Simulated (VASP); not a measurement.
Zn4S3O: relaxation of cell and atoms with PBE

The system is Zn4S3O.

```
CELL_PARAMETERS angstrom
3.68259 0.01053 -0.00066
0.01053 3.63596 -0.01679
-0.00182 -0.04619 10.29779
ATOMIC_POSITIONS crystal
Zn 0.52304 0.99665 0.57606
Zn 0.97232 0.52862 0.87385
Zn 0.47418 0.99981 0.13082
Zn 0.98437 0.51463 0.41895
S 0.98426 0.97586 0.72401
S 0.52984 0.52178 0.00328
S 0.00938 0.98768 0.27541
O 0.52261 0.47497 0.49764
```

* Program: VASP 6.6.1
* Task: relaxation of cell and atoms
* Functional: PBE
* Potentials or basis: VASP PAW PBE potentials, release 64 (Zn, S, O)
* Cutoff: 600 eV
* k mesh: 4 × 4 × 2
* Occupations: gaussian, width 0.1 eV
* Spin: no spin polarisation
* Dipole correction: no
* Further INCAR settings: ALGO = Normal; EDIFF = 1e-07; IBRION = 2; EDIFFG = -0.025; NSW = 80; ISIF = 3

* Relaxed volume: 17.95 Å³/atom
* Relaxed cell: a = 3.743 Å, b = 3.745 Å, c = 10.242 Å, α = 90.02°, β = 90.01°, γ = 90.00°
* Space group after relaxing (to 0.1 Å): P-4m2 (No. 115)
* Energy gained by relaxing: 107.7 meV/atom
* Ionic steps: 16
* Pressure after relaxing: 0.0 GPa
* Largest force after relaxing: 0.024 eV/Å
* Band gap on the k mesh: 1.36 eV

Forces on the atoms (eV/Å):
```
Zn   0.004  0.012 -0.020
Zn   0.006  0.004  0.005
Zn   0.005 -0.012  0.002
Zn  -0.009  0.006  0.001
S   -0.012 -0.014  0.006
S   -0.003 -0.007  0.014
S    0.014  0.009  0.003
O   -0.005  0.001 -0.011
```

Step by step:
```csv
step,energy change (eV),largest force (eV/Å),pressure (GPa),volume (Å³)
1,0.0000,2.4071,5.57,137.88
2,-0.6245,0.6493,-3.11,150.13
3,-0.6288,0.7077,-2.51,148.89
4,-0.7954,0.4505,-0.61,144.62
5,-0.8252,0.2739,0.82,142.07
6,-0.8474,0.2196,0.05,143.35
7,-0.8485,0.2060,-0.13,143.70
8,-0.8553,0.1099,-0.08,143.61
9,-0.8576,0.1333,-0.03,143.51
10,-0.8597,0.0575,0.04,143.38
11,-0.8599,0.0625,0.07,143.33
12,-0.8607,0.0467,-0.05,143.54
13,-0.8608,0.0404,-0.10,143.66
14,-0.8615,0.0322,0.04,143.42
15,-0.8616,0.0322,0.11,143.31
16,-0.8620,0.0239,-0.04,143.58
```

Final structure:
```yaml
crystal:
  lattice:
    - [3.74342, 0.00010, 0.00057]
    - [0.00001, 3.74474, -0.00005]
    - [-0.00303, -0.00378, 10.24240]
  atoms:
    - { symbol: Zn, position: [0.50113, 0.99759, 0.59145] }
    - { symbol: Zn, position: [0.99932, 0.50133, 0.86269] }
    - { symbol: Zn, position: [0.49781, 0.00265, 0.13693] }
    - { symbol: Zn, position: [0.00182, 0.49807, 0.40895] }
    - { symbol: S, position: [0.00125, 0.00129, 0.72664] }
    - { symbol: S, position: [0.49948, 0.50210, 0.99972] }
    - { symbol: S, position: [0.99812, 0.99839, 0.27331] }
    - { symbol: O, position: [0.50107, 0.49859, 0.50031] }
```

Levels at points of the mesh, in eV from the valence-band top:
```tsv
k point	band 32	band 33	band 34	band 35	band 36	band 37	band 38	band 39	band 40	band 41
(0.00, 0.00, 0.00)	-0.90	-0.90	-0.12	0.00	0.00	1.36	3.91	4.43	4.55	4.67
(0.50, 0.00, 0.00)	-0.87	-0.83	-0.66	-0.65	-0.56	2.66	4.03	4.98	4.99	5.81
(0.00, 0.50, 0.00)	-0.86	-0.83	-0.65	-0.65	-0.56	2.66	4.03	4.98	5.00	5.80
(0.50, 0.50, 0.00)	-2.59	-2.19	-1.98	-1.98	-1.98	3.51	3.70	4.57	4.58	5.66
(0.00, 0.00, 0.50)	-0.90	-0.56	-0.56	-0.16	-0.16	2.40	3.30	4.10	4.42	4.78
(0.50, 0.00, 0.50)	-1.46	-1.28	-0.65	-0.65	-0.57	3.27	3.87	4.13	5.13	5.93
(0.00, 0.50, 0.50)	-1.46	-1.28	-0.65	-0.64	-0.57	3.26	3.87	4.14	5.14	5.93
(0.50, 0.50, 0.50)	-2.42	-2.37	-2.22	-2.12	-2.12	4.24	4.36	4.58	4.59	4.74
```

Run time: 18 min on 1 thread of Oxide Virtual Turin-like Processor, on a shared host, peak memory 0.31 GiB.

Caveat: the k points lie up to 0.42 Å⁻¹ apart in the final cell.
